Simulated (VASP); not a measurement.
# SrSnO3 (Pm-3m) in VASP: single point with PBEsol

Aim: the single point of SrSnO3 with PBEsol.

Program: VASP 6.6.1. These are calculated values, not measurements. Logs are shortened: lines on timing, memory, paths and dates and some standing lists are left out, and cuts for length are marked.

## 1. The cell of the first run

It takes space group Pm-3m (No. 221, cubic). Conventional cell: a = 4.058 Å, b = 4.058 Å, c = 4.058 Å, α = 90.00°, β = 90.00°, γ = 90.00°. Within 3.8 Å of Sr (site symmetry m-3m) lie 12 O at 2.87 Å and 8 Sn at 3.51 Å. Within 2.7 Å of Sn (site symmetry m-3m) lie 6 O at 2.03 Å. O (site symmetry 4/mmm) has 2 Sn at 2.03 Å within 2.7 Å.

## 2. Single point, PBEsol

INCAR

```
PREC = Accurate
ENCUT = 520
EDIFF = 1E-6
ISMEAR = -1
SIGMA = 0.05
LREAL = False
LASPH = True
NELM = 120
ALGO = Normal
ISIF = 2
LWAVE = False
LCHARG = False
GGA = PS
NBANDS = 29
GGA_COMPAT = False
```

KPOINTS

```
Automatic mesh
0
Gamma
  5 5 4
```

POSCAR

```
SrSnO3
1.0
    4.0583500000      0.0000000000      0.0000000000
    0.0000000000      4.0583500000      0.0000000000
    0.0000000000      0.0000000000      4.0583500000
Sr Sn O
1 1 3
Direct
    0.0000000000      0.0000000000      0.0000000000
    0.5000000000      0.5000000000      0.5000000000
    0.5000000000      0.5000000000      0.0000000000
    0.0000000000      0.5000000000      0.5000000000
    0.5000000000      0.0000000000      0.5000000000
```

Potentials or basis: VASP PAW PBE potentials, release 64 (Sr_sv, Sn_d, O).

Launch:

```console
cat potpaw_PBE.64/Sr_sv/POTCAR potpaw_PBE.64/Sn_d/POTCAR potpaw_PBE.64/O/POTCAR > POTCAR
mpirun -np 1 vasp_std > vasp.out
```

OUTCAR:

```text
PREC = Accurate
   ENCUT = 520
   EDIFF = 1E-6
   ISMEAR = -1
   LREAL = False
   LASPH = True
   NELM = 120
   ISIF = 2
   GGA = PS

 ion  position               nearest neighbor table
   1  0.000  0.000  0.000-   3 2.87   4 2.87   5 2.87   4 2.87   5 2.87   3 2.87   4 2.87   4 2.87
                             3 2.87   5 2.87   5 2.87   3 2.87   2 3.51   2 3.51   2 3.51   2 3.51
   2  0.500  0.500  0.500-   3 2.03   4 2.03   5 2.03   3 2.03   5 2.03   4 2.03   1 3.51   1 3.51
                             1 3.51   1 3.51   1 3.51   1 3.51   1 3.51   1 3.51
   3  0.500  0.500  0.000-   2 2.03   2 2.03   1 2.87   1 2.87   1 2.87   1 2.87
   4  0.000  0.500  0.500-   2 2.03   2 2.03   1 2.87   1 2.87   1 2.87   1 2.87
   5  0.500  0.000  0.500-   2 2.03   2 2.03   1 2.87   1 2.87   1 2.87   1 2.87

  LATTYP: Found a simple cubic cell.
 ALAT       =     4.0583500000

  Lattice vectors:

 A1 = (   4.0583500000,   0.0000000000,   0.0000000000)
 A2 = (   0.0000000000,   4.0583500000,   0.0000000000)
 A3 = (   0.0000000000,   0.0000000000,   4.0583500000)

Analysis of symmetry for initial positions (statically):
=====================================================================
 Subroutine PRICEL returns:
 Original cell was already a primitive cell.

 Routine SETGRP: Setting up the symmetry group for a
 simple cubic supercell.

 Subroutine GETGRP returns: Found 48 space group operations
 (whereof 48 operations were pure point group operations)
 out of a pool of 48 trial point group operations.

The static configuration has the point symmetry O_h .

Analysis of symmetry for dynamics (positions and initial velocities):
=====================================================================
 Subroutine PRICEL returns:
 Original cell was already a primitive cell.

 Routine SETGRP: Setting up the symmetry group for a
 simple cubic supercell.

 Subroutine GETGRP returns: Found 48 space group operations
 (whereof 48 operations were pure point group operations)
 out of a pool of 48 trial point group operations.

The dynamic configuration has the point symmetry O_h .

 Subroutine INISYM returns: Found 48 space group operations
 (whereof 48 operations are pure point group operations),
 and found     1 'primitive' translations

----------------------------------------------------------------------------------------

                                     Primitive cell

  volume of cell :      66.8419

  direct lattice vectors                    reciprocal lattice vectors
     4.058350000  0.000000000  0.000000000     0.246405559  0.000000000  0.000000000
     0.000000000  4.058350000  0.000000000     0.000000000  0.246405559  0.000000000
     0.000000000  0.000000000  4.058350000     0.000000000  0.000000000  0.246405559

  length of vectors
     4.058350000  4.058350000  4.058350000     0.246405559  0.246405559  0.246405559

  position of ions in fractional coordinates (direct lattice)
     0.000000000  0.000000000  0.000000000
     0.500000000  0.500000000  0.500000000
     0.500000000  0.500000000  0.000000000
     0.000000000  0.500000000  0.500000000
     0.500000000  0.000000000  0.500000000

  ion indices of the primitive-cell ions
   primitive index   ion index
                 1           1
                 2           2
                 3           3
                 4           4
                 5           5

----------------------------------------------------------------------------------------

 KPOINTS: Automatic mesh

Automatic generation of k-mesh.
 Grid dimensions read from file:
 generate k-points for:    5    5    4

 Generating k-lattice:

  Cartesian coordinates                     Fractional coordinates (reciprocal lattice)
     0.049281112  0.000000000  0.000000000     0.200000000  0.000000000  0.000000000
     0.000000000  0.049281112  0.000000000     0.000000000  0.200000000  0.000000000
     0.000000000  0.000000000  0.061601390     0.000000000  0.000000000  0.250000000

  Length of vectors
     0.049281112  0.049281112  0.061601390

  Shift w.r.t. Gamma in fractional coordinates (k-lattice)
     0.000000000  0.000000000  0.000000000

 -----------------------------------------------------------------------------
|                                                                             |
|           W    W    AA    RRRRR   N    N  II  N    N   GGGG   !!!           |
|           W    W   A  A   R    R  NN   N  II  NN   N  G    G  !!!           |
|           W    W  A    A  R    R  N N  N  II  N N  N  G       !!!           |
|           W WW W  AAAAAA  RRRRR   N  N N  II  N  N N  G  GGG   !            |
|           WW  WW  A    A  R   R   N   NN  II  N   NN  G    G                |
|           W    W  A    A  R    R  N    N  II  N    N   GGGG   !!!           |
|                                                                             |
|     Your reciprocal lattice and k-lattice belong to different lattice       |
|     classes:                                                                |
|                                                                             |
|        The reciprocal lattice is simple cubic,                              |
|        whereas your k-lattice is simple tetragonal.                         |
|                                                                             |
|     Results are often still useful ...                                      |
|                                                                             |
 -----------------------------------------------------------------------------

 WARNING: IBZKPT: internal override: KBLOWUP is changed to .FALSE.
      ... skipping the blow-up phase ...

 Subroutine IBZKPT returns following result:
 ===========================================

 Found     18 irreducible k-points:

 Following reciprocal coordinates:
            Coordinates               Weight
  0.000000  0.000000  0.000000      1.000000
  0.200000  0.000000  0.000000      4.000000
  0.400000  0.000000  0.000000      4.000000
  0.200000  0.200000  0.000000      4.000000
  0.400000  0.200000  0.000000      8.000000
  0.400000  0.400000  0.000000      4.000000
[... 10 lines left out ...]
  0.400000  0.200000  0.500000      8.000000
  0.400000  0.400000  0.500000      4.000000
   k-points           NKPTS =     18   k-points in BZ     NKDIM =     18   number of bands    NBANDS=     29
   number of dos      NEDOS =    301   number of ions     NIONS =      5
   total plane-waves  NPLWV =  27000
   dimension x,y,z NGX =    30 NGY =   30 NGZ =   30
   dimension x,y,z NGXF=    60 NGYF=   60 NGZF=   60
   ions per type =               1   1   3
   NGX,Y,Z   is equivalent  to a cutoff of  12.29, 12.29, 12.29 a.u.
   NGXF,Y,Z  is equivalent  to a cutoff of  24.58, 24.58, 24.58 a.u.
 SYSTEM =  unknown system
   PREC   = accura    normal or accurate (medium, high low for compatibility)
   ISTART =      0    job   : 0-new  1-cont  2-samecut
   ICHARG =      2    charge: 1-file 2-atom 10-const
   ISPIN  =      1    spin polarized calculation?
   LNONCOLLINEAR =      F non collinear calculations
   LSORBIT =      F    spin-orbit coupling
   LASPH  =      T    aspherical Exc in radial PAW
   ENCUT  =  520.0 eV  38.22 Ry    6.18 a.u.   7.55  7.55  7.55*2*pi/ulx,y,z
   NELM   =    120;   NELMIN=  2; NELMDL= -5     # of ELM steps
   EDIFF  = 0.1E-05   stopping-criterion for ELM
   LREAL  =      F    real-space projection
   EDIFFG = 0.1E-04   stopping-criterion for IOM
   NSW    =      0    number of steps for IOM
   IBRION =     -1    ionic relax: 0-MD 1-quasi-New 2-CG
   NFREE  =      0    steps in history (QN), initial steepest desc. (CG)
   ISIF   =      2    stress and relaxation
   ISYM   =      2    0-nonsym 1-usesym 2-fastsym
   POTIM  = 0.5000    time-step for ionic-motion
   TEBEG  =    0.0;   TEEND  =   0.0 temperature during run
   PSTRESS=    0.0 pullay stress
   NELECT =      42.0000    total number of electrons
   NUPDOWN=      -1.0000    fix difference up-down
   EMIN   =  10.00;   EMAX   =-10.00  energy-range for DOS
   EFERMI =   0.00;   METHOD = LEGACY
   ISMEAR =    -1;   SIGMA  =   0.05  broadening in eV -4-tet -1-fermi 0-gaus
   EFERMI_NEDOS =   21; number of points for ismear=-14 and -15
   IALGO  =     38    algorithm
   IMIX   =      4    mixing-type and parameters
     AMIX     =   0.40;   BMIX     =  1.00
     AMIX_MAG =   1.60;   BMIX_MAG =  1.00
  volume/ion in A,a.u.               =      13.37        90.21
  Fermi-wavevector in a.u.,A,eV,Ry     =   1.402195  2.649764 26.751108  1.966151
  Thomas-Fermi vector in A             =   2.524981
   LORBIT       =      0    0 simple, 1 ext, 2 COOP (PROOUT), +10 PAW based schemes
   GGA     = PS    functional components
   LHFCALC =     F    Hartree Fock is set to
   AEXX    =    0.0000 exact exchange contribution
   IVDW    =     0    specifies the selected vdW correction
   LEPSILON=     F    determine dielectric tensor
   LRPA    =     F    only Hartree local field effects (RPA)
 non-spin polarized calculation
  energy-cutoff  :      520.00
  volume of cell :       66.84
 maximum number of plane-waves:      1815
 NGX is ok and might be reduce to    30
   NGX = 15   NGY = 15   NGZ = 15

 number of electron      41.9999982 magnetization

 Free energy of the ion-electron system (eV)
  ---------------------------------------------------
  ext. energy  EPLUGINS =         0.00000000
  ---------------------------------------------------
  free energy    TOTEN  =       -33.01173213 eV

  energy without entropy =      -33.01173207  energy(sigma->0) =      -33.01173210

 E-fermi :   5.1394     XC(G=0): -11.2195

 val. band max:        4.3754800210   @ k =   0.4000   0.4000   0.5000
 cond. band min:       5.7987707155   @ k =   0.0000   0.0000   0.0000
 fundamental gap:      1.4232906946
 Fermi energy:         5.1393974043

 k-point     1 :       0.0000    0.0000    0.0000
  band No.  band energies     occupation
      1     -28.4983      2.00000
      2     -16.1389      2.00000
      3     -16.1389      2.00000
      4     -15.1326      2.00000
      5     -15.1326      2.00000
      6     -15.1326      2.00000
[... 565 lines left out ...]
     28      13.6377      0.00000
     29      15.0630      0.00000

------------------------ aborting loop because EDIFF is reached ----------------------------------------

  FORCE on cell =-STRESS in cart. coord.  units (eV):
  Direction    XX          YY          ZZ          XY          YZ          ZX
  --------------------------------------------------------------------------------------
  -------------------------------------------------------------------------------------
  Total        0.2705238      0.2705238      0.2705238     -0.0000000      0.0000000     -0.0000000
  in kB        6.4843668      6.4843668      6.4843668     -0.0000000      0.0000000     -0.0000000
  external PRESSURE =       6.4843668 kB  Pullay stress =       0.0000000 kB

 VOLUME and BASIS-vectors are now :
 -----------------------------------------------------------------------------
  energy-cutoff  :      520.00
  volume of cell :       66.84
      direct lattice vectors                 reciprocal lattice vectors
     4.058350000  0.000000000  0.000000000     0.246405559  0.000000000  0.000000000
     0.000000000  4.058350000  0.000000000     0.000000000  0.246405559  0.000000000
     0.000000000  0.000000000  4.058350000     0.000000000  0.000000000  0.246405559

 POSITION                                       TOTAL-FORCE (eV/Angst)
 -----------------------------------------------------------------------------------
      0.00000      0.00000      0.00000         0.000000      0.000000      0.000000
      2.02917      2.02917      2.02917         0.000000      0.000000      0.000000
      2.02917      2.02917      0.00000         0.000000      0.000000      0.000000
      0.00000      2.02917      2.02917         0.000000      0.000000      0.000000
      2.02917      0.00000      2.02917         0.000000      0.000000      0.000000
 -----------------------------------------------------------------------------------
    total drift:                                0.000000      0.000000     -0.000000

  FREE ENERGIE OF THE ION-ELECTRON SYSTEM (eV)
  ---------------------------------------------------
  free  energy   TOTEN  =       -33.0117321288 eV

  energy  without entropy=      -33.0117320700  energy(sigma->0) =      -33.01173210
```

It took 28 s on 1 thread of Intel Xeon (Emerald Rapids), shared host; peak memory 0.19 GiB.

Results:

| Quantity | Value |
| --- | --- |
| Free energy | -33.0117 eV |
| Pressure | 0.6 GPa |
| Band gap on the k mesh | 1.42 eV (least direct gap 2.21 eV) |

Caveat: the PAW data sets were made with another functional, which shifts forces and pressure a little; spin-orbit coupling is left out, which moves the levels of the heavy elements. A k mesh can miss the band edges.
